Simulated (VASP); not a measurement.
# KCl (I-4m2) in VASP: single point with PBE

Aim: the single point of KCl with PBE.

All numbers are computed with VASP 6.6.1; they aren't measurements. Logs are shortened: lines on timing, memory, paths and dates and some standing lists are left out, and cuts for length are marked.

### 1 The cell of the first run

It takes space group I-4m2 (No. 119, tetragonal). The conventional cell has a = 4.960 Å, b = 4.960 Å, c = 6.752 Å, α = 90.00°, β = 90.00°, γ = 90.00°. Within 3.9 Å of K (site symmetry -4m2) lie 4 Cl at 3.00 Å. Within 3.9 Å of Cl (site symmetry -4m2) lie 4 K at 3.00 Å.

### 2 Single point, PBE (uniaxial z strain -3.8%)

INCAR

```
SYSTEM = KCl
PREC = Accurate
ENCUT = 500
EDIFF = 1E-6
ISMEAR = -1
SIGMA = 0.02
LREAL = .False.
LASPH = .True.
NELM = 120
ALGO = Normal
ISIF = 2
LWAVE = .False.
LCHARG = .True.
GGA = PE
LELF = .True.
LVHAR = .True.
NBANDS = 15
GGA_COMPAT = .False.
```

KPOINTS

```
regular mesh
0
Gamma
  6 6 6
  0 0 0
```

POSCAR

```
KCl
1.0
    0.0000000000      3.5072828304      3.3757597243
    3.5072828304      0.0000000000      3.3757597243
    3.5072828304      3.5072828304      0.0000000000
K Cl
1 1
Direct
    0.0000000000      0.0000000000      0.0000000000
    0.2500000000      0.2500000000      0.2500000000
```

Potentials or basis: VASP PAW PBE potentials, release 64 (K_sv, Cl).

Command:

```bash
> cat potpaw_PBE.64/K_sv/POTCAR potpaw_PBE.64/Cl/POTCAR > POTCAR
> mpirun -np 1 vasp_std > vasp.out
```

OUTCAR:

```text
SYSTEM = KCl
   PREC = Accurate
   ENCUT = 500
   EDIFF = 1E-6
   ISMEAR = -1
   LREAL = .False.
   LASPH = .True.
   NELM = 120
   ISIF = 2
   GGA = PE

 ion  position               nearest neighbor table
   1  0.000  0.000  0.000-   2 3.00   2 3.00   2 3.00   2 3.00
   2  0.250  0.250  0.250-   1 3.00   1 3.00   1 3.00   1 3.00

  LATTYP: Found a body centered tetragonal cell.
 ALAT       =     4.9600469458
 C/A-ratio  =     1.3611805538

  Lattice vectors:

 A1 = (   0.0000000000,  -3.5072828304,  -3.3757597243)
 A2 = (   0.0000000000,   3.5072828304,  -3.3757597243)
 A3 = (   3.5072828304,   0.0000000000,   3.3757597243)

Analysis of symmetry for initial positions (statically):
=====================================================================
 Subroutine PRICEL returns:
 Original cell was already a primitive cell.

 Routine SETGRP: Setting up the symmetry group for a
 body centered tetragonal supercell.

 Subroutine GETGRP returns: Found  8 space group operations
 (whereof  8 operations were pure point group operations)
 out of a pool of 16 trial point group operations.

The static configuration has the point symmetry D_2d.

Analysis of symmetry for dynamics (positions and initial velocities):
=====================================================================
 Subroutine PRICEL returns:
 Original cell was already a primitive cell.

 Routine SETGRP: Setting up the symmetry group for a
 body centered tetragonal supercell.

 Subroutine GETGRP returns: Found  8 space group operations
 (whereof  8 operations were pure point group operations)
 out of a pool of 16 trial point group operations.

The dynamic configuration has the point symmetry D_2d.

 Subroutine INISYM returns: Found  8 space group operations
 (whereof  8 operations are pure point group operations),
 and found     1 'primitive' translations

----------------------------------------------------------------------------------------

                                     Primitive cell

  volume of cell :      83.0507

  direct lattice vectors                    reciprocal lattice vectors
     0.000000000  3.507282830  3.375759724    -0.142560502  0.142560502  0.148114807
     3.507282830  0.000000000  3.375759724     0.142560502 -0.142560502  0.148114807
     3.507282830  3.507282830  0.000000000     0.142560502  0.142560502 -0.148114807

  length of vectors
     4.867934528  4.867934528  4.960046946     0.250169921  0.250169921  0.250169921

  position of ions in fractional coordinates (direct lattice)
     0.000000000  0.000000000  0.000000000
     0.250000000  0.250000000  0.250000000

  ion indices of the primitive-cell ions
   primitive index   ion index
                 1           1
                 2           2

----------------------------------------------------------------------------------------

 KPOINTS: regular mesh

Automatic generation of k-mesh.
 Grid dimensions read from file:
 generate k-points for:    6    6    6

 Generating k-lattice:

  Cartesian coordinates                     Fractional coordinates (reciprocal lattice)
    -0.023760084  0.023760084  0.024685801     0.166666667  0.000000000  0.000000000
     0.023760084 -0.023760084  0.024685801     0.000000000  0.166666667  0.000000000
     0.023760084  0.023760084 -0.024685801     0.000000000  0.000000000  0.166666667

  Length of vectors
     0.041694987  0.041694987  0.041694987

  Shift w.r.t. Gamma in fractional coordinates (k-lattice)
     0.000000000  0.000000000  0.000000000

 Subroutine IBZKPT returns following result:
 ===========================================

 Found     30 irreducible k-points:

 Following reciprocal coordinates:
            Coordinates               Weight
  0.000000  0.000000  0.000000      1.000000
  0.166667  0.000000  0.000000      8.000000
  0.333333 -0.000000  0.000000      8.000000
  0.500000 -0.000000  0.000000      4.000000
  0.166667  0.166667  0.000000      2.000000
  0.333333  0.166667  0.000000      8.000000
[... 16 lines left out ...]
  0.333333  0.000000  0.333333      4.000000
  0.500000 -0.000000  0.333333     16.000000
 [... further k-points ...]
   k-points           NKPTS =     30   k-points in BZ     NKDIM =     30   number of bands    NBANDS=     15
   number of dos      NEDOS =    301   number of ions     NIONS =      2
   total plane-waves  NPLWV =  46656
   dimension x,y,z NGX =    36 NGY =   36 NGZ =   36
   dimension x,y,z NGXF=    72 NGYF=   72 NGZF=   72
   ions per type =               1   1
   NGX,Y,Z   is equivalent  to a cutoff of  12.29, 12.29, 12.07 a.u.
   NGXF,Y,Z  is equivalent  to a cutoff of  24.59, 24.59, 24.13 a.u.
 SYSTEM =  KCl
   PREC   = accura    normal or accurate (medium, high low for compatibility)
   ISTART =      0    job   : 0-new  1-cont  2-samecut
   ICHARG =      2    charge: 1-file 2-atom 10-const
   ISPIN  =      1    spin polarized calculation?
   LNONCOLLINEAR =      F non collinear calculations
   LSORBIT =      F    spin-orbit coupling
   LASPH  =      T    aspherical Exc in radial PAW
   ENCUT  =  500.0 eV  36.75 Ry    6.06 a.u.   8.88  8.88  9.04*2*pi/ulx,y,z
   NELM   =    120;   NELMIN=  2; NELMDL= -5     # of ELM steps
   EDIFF  = 0.1E-05   stopping-criterion for ELM
   LREAL  =      F    real-space projection
   EDIFFG = 0.1E-04   stopping-criterion for IOM
   NSW    =      0    number of steps for IOM
   IBRION =     -1    ionic relax: 0-MD 1-quasi-New 2-CG
   NFREE  =      0    steps in history (QN), initial steepest desc. (CG)
   ISIF   =      2    stress and relaxation
   ISYM   =      2    0-nonsym 1-usesym 2-fastsym
   POTIM  = 0.5000    time-step for ionic-motion
   TEBEG  =    0.0;   TEEND  =   0.0 temperature during run
   PSTRESS=    0.0 pullay stress
   NELECT =      16.0000    total number of electrons
   NUPDOWN=      -1.0000    fix difference up-down
   EMIN   =  10.00;   EMAX   =-10.00  energy-range for DOS
   EFERMI =   0.00;   METHOD = LEGACY
   ISMEAR =    -1;   SIGMA  =   0.02  broadening in eV -4-tet -1-fermi 0-gaus
   EFERMI_NEDOS =   21; number of points for ismear=-14 and -15
   IALGO  =     38    algorithm
   IMIX   =      4    mixing-type and parameters
     AMIX     =   0.40;   BMIX     =  1.00
     AMIX_MAG =   1.60;   BMIX_MAG =  1.00
  volume/ion in A,a.u.               =      41.53       280.23
  Fermi-wavevector in a.u.,A,eV,Ry     =   0.945512  1.786759 12.163517  0.893993
  Thomas-Fermi vector in A             =   2.073421
   LORBIT       =      0    0 simple, 1 ext, 2 COOP (PROOUT), +10 PAW based schemes
   GGA     = PE    functional components
   LHFCALC =     F    Hartree Fock is set to
   AEXX    =    0.0000 exact exchange contribution
   IVDW    =     0    specifies the selected vdW correction
   LEPSILON=     F    determine dielectric tensor
   LRPA    =     F    only Hartree local field effects (RPA)
 non-spin polarized calculation
  energy-cutoff  :      500.00
  volume of cell :       83.05
 maximum number of plane-waves:      2126
   NGX = 17   NGY = 17   NGZ = 19

 number of electron      15.9999999 magnetization

 Free energy of the ion-electron system (eV)
  ---------------------------------------------------
  ext. energy  EPLUGINS =         0.00000000
  ---------------------------------------------------
  free energy    TOTEN  =        -6.60690405 eV

  energy without entropy =       -6.60690405  energy(sigma->0) =       -6.60690405

 E-fermi :  -2.5929     XC(G=0):  -6.2472

 val. band max:       -3.1004016594   @ k =   0.5000   0.0000   0.5000
 cond. band min:       1.7368692099   @ k =   0.0000   0.0000   0.0000
 fundamental gap:      4.8372708692
 Fermi energy:        -2.5928833222

 k-point     1 :       0.0000    0.0000    0.0000
  band No.  band energies     occupation
      1     -30.2542      2.00000
      2     -14.8792      2.00000
      3     -13.7583      2.00000
      4     -13.7539      2.00000
      5     -13.7539      2.00000
      6      -3.1670      2.00000
      7      -3.1670      2.00000
      8      -3.1541      2.00000
      9       1.7369      0.00000
     10       6.1901      0.00000
     11       6.4535      0.00000
     12       7.3205      0.00000
     13       7.3205      0.00000
     14       7.5053      0.00000
     15       8.4559      0.00000

 k-point     2 :       0.1667    0.0000    0.0000
  band No.  band energies     occupation
      1     -30.2533      2.00000
      2     -14.9353      2.00000
      3     -13.7597      2.00000
      4     -13.7574      2.00000
      5     -13.6937      2.00000
      6      -3.2627      2.00000
      7      -3.1605      2.00000
      8      -3.1462      2.00000
      9       2.1822      0.00000
     10       5.9549      0.00000
     11       6.1434      0.00000
     12       7.0559      0.00000
     13       7.6324      0.00000
     14       7.7451      0.00000
     15       7.8785      0.00000

 k-point     3 :       0.3333   -0.0000    0.0000
  band No.  band energies     occupation
      1     -30.2514      2.00000
      2     -15.0323      2.00000
      3     -13.7651      2.00000
      4     -13.7643      2.00000
      5     -13.5868      2.00000
      6      -3.4168      2.00000
      7      -3.1484      2.00000
      8      -3.1240      2.00000
      9       3.1990      0.00000
     10       5.6753      0.00000
     11       5.8178      0.00000
     12       5.9856      0.00000
     13       7.5453      0.00000
     14       7.6263      0.00000
     15       7.6807      0.00000
[... 343 lines left out ...]
 k-point    23 :       0.3333    0.0000    0.3333
  band No.  band energies     occupation
      1     -30.2506      2.00000
      2     -15.0782      2.00000
      3     -13.7820      2.00000
      4     -13.7732      2.00000
      5     -13.5122      2.00000
      6      -3.4850      2.00000
      7      -3.1280      2.00000
      8      -3.1083      2.00000
      9       3.4262      0.00000
     10       4.5643      0.00000
     11       6.3999      0.00000
     12       7.2441      0.00000
     13       7.4051      0.00000
     14       7.5791      0.00000
     15       8.5257      0.00000

 k-point    24 :       0.5000   -0.0000    0.3333
  band No.  band energies     occupation
      1     -30.2497      2.00000
      2     -15.1165      2.00000
      3     -13.7919      2.00000
      4     -13.7789      2.00000
      5     -13.4600      2.00000
      6      -3.4921      2.00000
      7      -3.1615      2.00000
      8      -3.1066      2.00000
      9       3.7122      0.00000
     10       4.6120      0.00000
     11       6.3840      0.00000
     12       6.8143      0.00000
     13       7.6640      0.00000
     14       7.7441      0.00000
     15       8.0030      0.00000

 [... further k-points ...]
[... 5 lines left out ...]
  --------------------------------------------------------------------------------------
  -------------------------------------------------------------------------------------
  Total        0.4153961      0.4153961      0.4006501      0.0000000     -0.0000000     -0.0000000
  in kB        8.0136412      8.0136412      7.7291670      0.0000000     -0.0000000     -0.0000000
  external PRESSURE =       7.9188165 kB  Pullay stress =       0.0000000 kB

 VOLUME and BASIS-vectors are now :
 -----------------------------------------------------------------------------
  energy-cutoff  :      500.00
  volume of cell :       83.05
      direct lattice vectors                 reciprocal lattice vectors
     0.000000000  3.507282830  3.375759724    -0.142560502  0.142560502  0.148114807
     3.507282830  0.000000000  3.375759724     0.142560502 -0.142560502  0.148114807
     3.507282830  3.507282830  0.000000000     0.142560502  0.142560502 -0.148114807

 POSITION                                       TOTAL-FORCE (eV/Angst)
 -----------------------------------------------------------------------------------
      0.00000      0.00000      0.00000        -0.000000     -0.000000     -0.000000
      1.75364      1.75364      1.68788         0.000000      0.000000      0.000000
 -----------------------------------------------------------------------------------
    total drift:                               -0.000000     -0.000000      0.000000

  FREE ENERGIE OF THE ION-ELECTRON SYSTEM (eV)
  ---------------------------------------------------
  free  energy   TOTEN  =        -6.6069040459 eV

  energy  without entropy=       -6.6069040459  energy(sigma->0) =       -6.60690405
```

It took 30 s on 1 thread of AMD EPYC 7R13 (Zen 3), shared host; peak memory 0.18 GiB.

What came out:

* Free energy: -6.6069 eV
* Pressure: 0.8 GPa
* Band gap on the k mesh: 4.84 eV (least direct gap 4.89 eV)

Levels at points of the mesh, in eV from the valence-band top:
```
           k point  band 4  band 5  band 6  band 7  band 8  band 9  band 10  band 11  band 12  band 13
(0.00, 0.00, 0.00)  -10.65  -10.65   -0.07   -0.07   -0.05    4.84     9.29     9.55    10.42    10.42
(0.50, 0.00, 0.00)  -10.67  -10.44   -0.38   -0.04   -0.01    7.36     7.54     8.94     9.10    10.44
(0.50, 0.50, 0.00)  -10.69  -10.37   -0.43   -0.03   -0.03    6.76     7.76    10.26    10.38    10.38
(0.50, 0.00, 0.50)  -10.68  -10.34   -0.46    0.00    0.00    6.69     7.72    10.05    10.34    10.45
```

Caveat: the cell differs from its parent crystal (uniaxial z strain -3.8%); the structure was generated, so it needn't be the stable form of KCl.
